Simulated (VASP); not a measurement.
Write the native input for VASP 6.6.1 that does the following.

```yaml
Task: relaxation of cell and atoms
Functional: PBE
Potentials_or_basis: VASP PAW PBE potentials, release 64 (Sn_d, Br, Cl)
Cutoff: 500 eV
k_mesh: 3 × 3 × 3
Occupations: gaussian, width 0.15 eV
Spin: no spin polarisation
Dipole_correction: no
Further_INCAR_settings: ALGO = Normal; EDIFF = 1e-07; IBRION = 2; EDIFFG = -0.08; NSW = 36; ISIF = 3
```

The structure of SnBrCl3 lies in POSCAR:

```
SnBrCl3
1.0
    3.5359818100     -3.5498434500      0.0000000000
    3.5359818100      3.5498434500      0.0000000000
   -0.0009750700      0.0000000000      4.9914615300
Sn Br Cl
1 1 3
Direct
    0.0086789900      0.9913210100      0.5000000000
    0.4981229900      0.5018770100      0.0000000000
    0.9969520000      0.5070850300      0.4812310000
    0.4929149700      0.0030480000      0.5187690000
    0.9845079900      0.0154920100      0.0000000000
```

The cell was generated, and may not be a known phase.

One way to write it, as run:

INCAR

```
ALGO = Normal ; EDIFF = 1E-7
EDIFFG = -0.08 ; ENCUT = 500
GGA = PE ; GGA_COMPAT = False
IBRION = 2 ; ISIF = 3
ISMEAR = 0 ; LASPH = True
LCHARG = False ; LREAL = False
LWAVE = False ; NELM = 120
NELMIN = 4 ; NSW = 36
PREC = Accurate ; SIGMA = 0.15
```

KPOINTS

```
k-points
0
Gamma
  3 3 3
```

Potentials or basis: VASP PAW PBE potentials, release 64 (Sn_d, Br, Cl).

The run is started by

```console
$ cat potpaw_PBE.64/Sn_d/POTCAR potpaw_PBE.64/Br/POTCAR potpaw_PBE.64/Cl/POTCAR > POTCAR
$ mpirun -np 1 vasp_std > vasp.out
```

Results of the run:

```
Relaxed volume                        : 29.17 Å³/atom
Relaxed cell                          : a = 5.276 Å, b = 5.276 Å, c = 5.241 Å, α = 89.95°, β = 89.95°, γ = 90.17°
Space group after relaxing (to 0.1 Å) : C2 (No. 5)
Energy gained by relaxing             : 65.9 meV/atom
Ionic steps                           : 3
Pressure after relaxing               : 0.0 GPa
Largest force after relaxing          : 0.070 eV/Å
Band gap on the k mesh                : zero (bands 21 and 22 overlap by 0.15 eV)
```

Caveat: the k points lie up to 0.40 Å⁻¹ apart in the final cell; the volume moved by over 15 % at a fixed basis, so the end points are rough; semilocal functionals underestimate gaps, and a narrow one can read as zero; spin-orbit coupling is left out, which moves the levels of the heavy elements; the relaxation stopped at a loose force limit of 0.08 eV/Å, so its end isn't a converged minimum.

Wall time 64 s on 1 thread of Intel Xeon 8481C (shared host), peak memory 0.25 GiB.
